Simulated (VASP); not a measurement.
Set up this calculation in VASP 6.6.1, as the native input.

```yaml
Task: single point
Functional: PBE
Potentials_or_basis: VASP PAW PBE potentials, release 64 (Sn_d, Se)
Cutoff: 500 eV
k_mesh: 6 × 6 × 2
Occupations: gaussian, width 0.01 eV
Spin: no spin polarisation
Dipole_correction: no
Further_INCAR_settings: ALGO = Normal; EDIFF = 1e-06; NBANDS = 20
```

The structure of SnSe2 lies in POSCAR:

```
SnSe2
1.0
    3.8251638350      0.0000000000      0.0000000000
   -1.9125819175      3.3126890547      0.0000000000
    0.0000000000      0.0000000000      6.2270561801
Sn Se
1 2
Direct
    0.0000000000      0.0000000000      0.0000000000
    0.3333333333      0.6666666667      0.2530760414
    0.6666666667      0.3333333333      0.7469239586
```

These files were run (other wordings do the same):

INCAR

```
SYSTEM = SnSe2
PREC = Accurate
ENCUT = 500
EDIFF = 1E-6
ISMEAR = 0
SIGMA = 0.01
LREAL = .False.
LASPH = .True.
NELM = 120
ALGO = Normal
ISIF = 2
LWAVE = .False.
LCHARG = .True.
GGA = PE
LELF = .True.
LVHAR = .True.
NBANDS = 20
GGA_COMPAT = .False.
```

KPOINTS

```
Automatic mesh
0
Gamma
  6 6 2
  0 0 0
```

Potentials or basis: VASP PAW PBE potentials, release 64 (Sn_d, Se).

Run with:

```bash
$ cat potpaw_PBE.64/Sn_d/POTCAR potpaw_PBE.64/Se/POTCAR > POTCAR
$ mpirun -np 1 vasp_std > vasp.out
```

Results of the run:

```json
{"Pressure": "3.0 GPa", "Largest force": "0.263 eV/Å", "Band gap on the k mesh": "0.79 eV (least direct gap 1.12 eV)"}
```

Caveat: the k points lie up to 0.50 Å⁻¹ apart; semilocal functionals underestimate gaps, and a narrow one can read as zero; spin-orbit coupling is left out, which moves the levels of the heavy elements; this functional lacks dispersion, which binds layers or chains, so the pressure and a relaxed spacing across them are unreliable.

Wall time 35 s on 1 thread of Intel(R) Xeon(R) Processor (Emerald Rapids), on a shared host, peak memory 0.19 GiB.
